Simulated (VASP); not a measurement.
**SiC: relaxation of the atoms with PBE**

SiC, a slab with vacuum:

```
CELL_PARAMETERS angstrom
3.09412 0.00000 0.00000
-1.54706 2.67959 0.00000
0.00000 0.00000 35.35399
ATOMIC_POSITIONS crystal
Si 0.33333 0.66667 0.24043
Si 0.00000 0.00000 0.31207
Si 0.66667 0.33333 0.38368
Si 0.00000 0.00000 0.45533
Si 0.33333 0.66667 0.52694
Si 0.00000 0.00000 0.59858
Si 0.66667 0.33333 0.67019
Si 0.00000 0.00000 0.74184
C 0.00000 0.00000 0.25836
C 0.66667 0.33333 0.32981
C 0.00000 0.00000 0.40162
C 0.33333 0.66667 0.47306
C 0.00000 0.00000 0.54487
C 0.66667 0.33333 0.61632
C 0.00000 0.00000 0.68813
C 0.33333 0.66667 0.75957
```

```yaml
Program: VASP 6.6.1
Task: relaxation of the atoms
Functional: PBE
Potentials_or_basis: VASP PAW PBE potentials, release 64 (Si, C)
Cutoff: 520 eV
k_mesh: 9 × 9 × 1
Occupations: gaussian, width 0.05 eV
Spin: no spin polarisation
Dipole_correction: yes
Atoms_held_fixed_from_0: "[0, 1, 2, 3, 8, 9, 10, 11]"
Further_INCAR_settings: LREAL = Auto; ALGO = Normal; EDIFF = 1e-06; IBRION = 2; EDIFFG = -0.03; NSW = 90
```

| Item | Value |
| --- | --- |
| Energy gained by relaxing | 14.3 meV/atom |
| Ionic steps | 13 |
| Band gap on the k mesh | zero (bands 32 and 33 overlap by 0.18 eV) |

Step by step:
```
step  energy change (eV)  largest force on free atoms (eV/Å)  pressure (GPa)
   1              0.0000                              2.5358            0.57
   2             -0.2122                              0.3886            0.41
   3             -0.2127                              0.3545            0.42
   4             -0.2224                              0.1912            0.46
   5             -0.2226                              0.2406            0.47
   6             -0.2275                              0.1251            0.52
   7             -0.2275                              0.1253            0.52
   8             -0.2288                              0.0544            0.55
   9             -0.2289                              0.0815            0.56
  10             -0.2289                              0.0931            0.56
  11             -0.2294                              0.0415            0.57
  12             -0.2294                              0.0454            0.57
  13             -0.2296                              0.0191            0.59
```

Final structure:
```xyz
16
Lattice="3.0941 0.0000 0.0000 -1.5471 2.6796 0.0000 0.0000 0.0000 35.3540" Properties=species:S:1:pos:R:3 pbc="T T T"
Si    0.0000    1.7864    8.5000
Si    0.0000    0.0000   11.0329
Si    1.5471    0.8932   13.5647
Si    0.0000    0.0000   16.0976
Si    0.0000    1.7864   18.6404
Si    3.0941    0.0000   21.1814
Si    1.5471    0.8932   23.7237
Si    0.0000    0.0000   26.3228
C     0.0000    0.0000    9.1341
C     1.5471    0.8932   11.6600
C     0.0000    0.0000   14.1988
C     0.0000    1.7864   16.7247
C     0.0000    0.0000   19.2702
C     1.5471    0.8932   21.7991
C     0.0000    0.0000   24.3184
C     0.0000    1.7864   26.6844
```

Levels at points of the mesh, in eV from the Fermi level:
```csv
k point,band 29,band 30,band 31,band 32,band 33,band 34,band 35,band 36
"(0.00, 0.00, 0.00)",-0.93,-0.64,-0.64,-0.17,0.04,4.01,4.08,4.40
```

Run time: 36 min on 1 thread of Intel(R) Xeon(R) Platinum 8488C (Sapphire Rapids) (shared host), peak memory 0.46 GiB.
